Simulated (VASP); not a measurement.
# Zr3TiB4: single point with PBE

The system is Zr3TiB4.

```
Zr Ti B
1.0
    -2.98034    2.98034    2.98034
     2.98034   -2.98034    2.98034
     2.98034    2.98034   -2.98034
Zr Ti B
3 1 4
Direct
  0.50000 0.00000 0.50000
  0.00000 0.50000 0.50000
  0.50000 0.50000 0.00000
  0.00000 0.00000 0.00000
  0.00000 0.00000 0.47924
  0.00000 0.47924 0.00000
  0.47924 0.00000 0.00000
  0.52076 0.52076 0.52076
```

The cell was generated, and may not be a known phase.

| Property | Result |
| --- | --- |
| Program | VASP 6.6.1 |
| Task | single point |
| Functional | PBE |
| Potentials or basis | VASP PAW PBE potentials, release 64 (Zr_sv, Ti_sv, B) |
| Cutoff | 500 eV |
| k mesh | 4 × 4 × 4 |
| Occupations | gaussian, width 0.2 eV |
| Spin | no spin polarisation |

```json
{"Pressure": "-0.1 GPa", "Largest force": "0.020 eV/Å", "Band gap on the k mesh": "zero (bands 30 and 31 overlap by 0.93 eV)"}
```

Forces on the atoms (eV/Å):
```
Zr   0.000  0.000  0.000
Zr   0.000  0.000  0.000
Zr   0.000  0.000  0.000
Ti   0.000  0.000  0.000
B    0.012  0.012 -0.012
B    0.012 -0.012  0.012
B   -0.012  0.012  0.012
B   -0.012 -0.012 -0.012
```

Levels at points of the mesh, in eV from the Fermi level:
| k point | band 27 | band 28 | band 29 | band 30 | band 31 | band 32 | band 33 | band 34 |
| --- | --- | --- | --- | --- | --- | --- | --- | --- |
| (0.00, 0.00, 0.00) | -1.64 | -1.64 | -1.23 | -0.78 | -0.78 | 1.34 | 1.34 | 1.34 |
| (0.50, 0.00, 0.00) | -1.97 | -1.56 | 0.08 | 0.15 | 0.57 | 0.65 | 0.99 | 1.17 |
| (0.50, 0.50, 0.50) | -0.99 | -0.78 | -0.78 | -0.45 | -0.45 | -0.45 | -0.41 | -0.41 |

It took 64 s on 1 thread of Intel(R) Xeon(R) Processor (Emerald Rapids), on a shared host, peak memory 0.25 GiB.

Caveat: the k points lie up to 0.37 Å⁻¹ apart, too coarse for converged energies and pressures of a metal.
